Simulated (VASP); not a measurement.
Write the native input for VASP 6.6.1 that does the following.

- Task: electric field gradients
- Functional: r2SCAN
- Potentials or basis: VASP PAW PBE potentials, release 64 (Al, Au_sv_GW)
- Cutoff: 440 eV
- k mesh: 9 × 9 × 9
- Occupations: fermi-dirac, width 0.05 eV
- Spin: no spin polarisation
- Dipole correction: no
- Second run: valence_matched
- Further INCAR settings: ALGO = Normal; EDIFF = 1e-08; NBANDS = 18

AlAu:

```xyz
2
Lattice="3.2239 0.0000 0.0000 0.0000 3.2239 0.0000 0.0000 0.0000 3.2239" Properties=species:S:1:pos:R:3 pbc="T T T"
Al    0.0806    0.0806    0.0806
Au    1.5314    1.5314    1.5314
```

This cell differs from its parent crystal: shortest bond scaled by 1.1.

These files were run (other wordings do the same):

POSCAR

```
AlAu
1.0
    3.2239420000      0.0000000000      0.0000000000
    0.0000000000      3.2239420000      0.0000000000
    0.0000000000      0.0000000000      3.2239420000
Al Au
1 1
Direct
    0.0250000000      0.0250000000      0.0250000000
    0.4750000000      0.4750000000      0.4750000000
```

INCAR.step1

```
  PREC = Accurate
  ENCUT = 440
  ISMEAR = -1
  SIGMA = 0.05
  LREAL = F
  LASPH = T
  NELM = 120
  NBANDS = 18
  GGA = PE
  ALGO = Normal
  EDIFF = 1E-5
  LWAVE = T
  LCHARG = F
  GGA_COMPAT = F
```

INCAR.step2

```
  PREC = Accurate
  ENCUT = 440
  EDIFF = 1E-8
  ISMEAR = -1
  SIGMA = 0.05
  LREAL = F
  LASPH = T
  NELM = 120
  ALGO = Normal
  ISIF = 2
  LWAVE = F
  LCHARG = F
  METAGGA = R2SCAN
  LMIXTAU = T
  LEFG = T
  NBANDS = 18
  ISTART = 1
  GGA_COMPAT = F
```

KPOINTS

```
Automatic mesh
0
Gamma
  9 9 9
```

Potentials or basis: VASP PAW PBE potentials, release 64 (Al, Au_sv_GW).

Launch:

```bash
$ cat potpaw_PBE.64/Al/POTCAR potpaw_PBE.64/Au_sv_GW/POTCAR > POTCAR
$ cp INCAR.step1 INCAR
$ mpirun -np 1 vasp_std > vasp.out
$ cp INCAR.step2 INCAR
$ mpirun -np 1 vasp_std > vasp.out
```

Results of the run:

The pressure is -4.4 GPa and the largest force is 0.621 eV/Å. The band gap on the k mesh is zero (band 11 reaches 12.28 eV, above the bottom of band 12 at 8.27 eV).

Caveat: the cell differs from its parent crystal (shortest bond scaled by 1.1); without QUAD_EFG the Cq values of the log hold for a quadrupole moment of 1 mb, not for the nuclei; the PAW data sets were made with another functional, which shifts forces and pressure a little; spin-orbit coupling is left out, which moves the levels of the heavy elements.

Run time: 4.7 min on 1 thread of AMD EPYC 7R43 64-Core Processor (Zen 3), on a shared host, peak memory 0.14 GiB.
